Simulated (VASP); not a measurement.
Wanted: the native input for a VASP 6.6.1 run.

* Task: single point
* Functional: PBEsol
* Potentials or basis: VASP PAW PBE potentials, release 64 (W_sv)
* Cutoff: 520 eV
* k mesh: 23 × 23 × 7
* Occupations: gaussian, width 0.15 eV
* Spin: no spin polarisation
* Dipole correction: no
* Further INCAR settings: ALGO = Fast; EDIFF = 1e-07; NBANDS = 36

The structure of W lies in POSCAR:

```
W
1.0
   -1.5771801388      1.5771801388     -1.5771801388
   -1.5771801388     -1.5771801388      1.5771801388
    0.0000000000      7.6231424827      4.9942986273
W
4
Direct
   -0.3646125000      0.3646125000      0.8750000000
    0.4479125000      0.5520875000      0.1250000000
   -0.1562625000      0.1562625000      0.3750000000
    0.2395625000      0.7604375000      0.6250000000
```

This cell differs from its parent crystal: the part above a cut slid along it.

One way to write it, as run:

INCAR

```
  PREC = Accurate
  ENCUT = 520
  EDIFF = 1E-7
  ISMEAR = 0
  SIGMA = 0.15
  LREAL = F
  LASPH = T
  NELM = 100
  ALGO = Fast
  ISIF = 2
  LWAVE = F
  LCHARG = T
  GGA = PS
  LVHAR = T
  NBANDS = 36
  KPAR = 4
```

KPOINTS

```
regular mesh
0
Gamma
  23 23 7
```

Potentials or basis: VASP PAW PBE potentials, release 64 (W_sv).

Run with:

```console
$ cat potpaw_PBE.64/W_sv/POTCAR > POTCAR
$ mpirun -np 4 vasp_std > vasp.out
```

Results of the run:

* Pressure: 11.7 GPa
* Largest force: 5.274 eV/Å
* Band gap on the k mesh: zero (bands 28 and 29 overlap by 2.27 eV)

Caveat: the cell differs from its parent crystal (the part above a cut slid along it); the stress differs along the axes, from -0 to 29 GPa; the PAW data sets were made with another functional, which shifts forces and pressure a little; spin-orbit coupling is left out, which moves the levels of the heavy elements.

It took 22 min on 4 MPI ranks on Oxide Virtual Turin-like Processor, with other jobs on the host, peak memory 1.4 GiB a rank.
